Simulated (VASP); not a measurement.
A run of VASP 6.6.1 is set up as follows.

The input INCAR:

```
PREC     = Accurate       # precision mode
ENCUT    = 600            # plane-wave cutoff, eV
EDIFF    = 1E-6           # SCF threshold, eV
ISMEAR   = -1             # smearing method
SIGMA    = 0.01           # smearing width, eV
LREAL    = False          # projectors in reciprocal space
LASPH    = True           # aspherical terms in the spheres
NELM     = 120            # most SCF steps
ALGO     = Normal         # electronic algorithm
ISIF     = 2              # what is computed and relaxed
LWAVE    = False          # write WAVECAR
LCHARG   = True           # write CHGCAR
GGA      = PE             # functional
LELF     = True           # ELF
LVHAR    = True         
NBANDS   = 61             # bands
GGA_COMPAT= False
```

KPOINTS

```
regular mesh
0
Gamma
  6 6 6
```

File POSCAR:

```
Pb2O
1.0
    5.9412422557      0.0000000000      0.0000000000
   -2.9706211278      5.1452667234      0.0000000000
    0.0000000000      0.0000000000      7.2148805450
Pb O
6 3
Direct
    0.3049968992      0.3222750243      0.2556042099
    0.6777249757      0.9827218750      0.5889375432
    0.0172781250      0.6950031008      0.9222708766
    0.3222750243      0.3049968992      0.7443957901
    0.9827218750      0.6777249757      0.4110624568
    0.6950031008      0.0172781250      0.0777291234
    0.4171322953      0.0000000000      0.3333333333
    0.0000000000      0.4171322953      0.6666666667
    0.5828677047      0.5828677047      0.0000000000
```

Potentials or basis: VASP PAW PBE potentials, release 64 (Pb_d, O).

Launch:

```sh
$ cat potpaw_PBE.64/Pb_d/POTCAR potpaw_PBE.64/O/POTCAR > POTCAR
$ mpirun -np 1 vasp_std > vasp.out
```

Q: What does it give for the pressure?

A: 0.0 GPa.

Q: Predict the band gap on the k mesh.

A: Zero (bands 51 and 52 overlap by 0.02 eV).

Q: Estimate the largest force.

A: 0.013 eV/Å.

Forces in eV/Å, atoms in the order of the input:
```
Pb  -0.009  0.009  0.001
Pb  -0.003 -0.012  0.001
Pb   0.012  0.004  0.001
Pb   0.012 -0.004 -0.001
Pb  -0.009 -0.009 -0.001
Pb  -0.003  0.012 -0.001
O    0.011  0.000  0.000
O   -0.005  0.009  0.000
O   -0.005 -0.009  0.000
```

Caveat: semilocal functionals underestimate gaps, and a narrow one can read as zero; spin-orbit coupling is left out, which moves the levels of the heavy elements.

Run time: a run of the PBE single point behind this (9 atoms in its input) took 8.5 min on one MPI rank of Intel Xeon. The host was shared with other jobs.
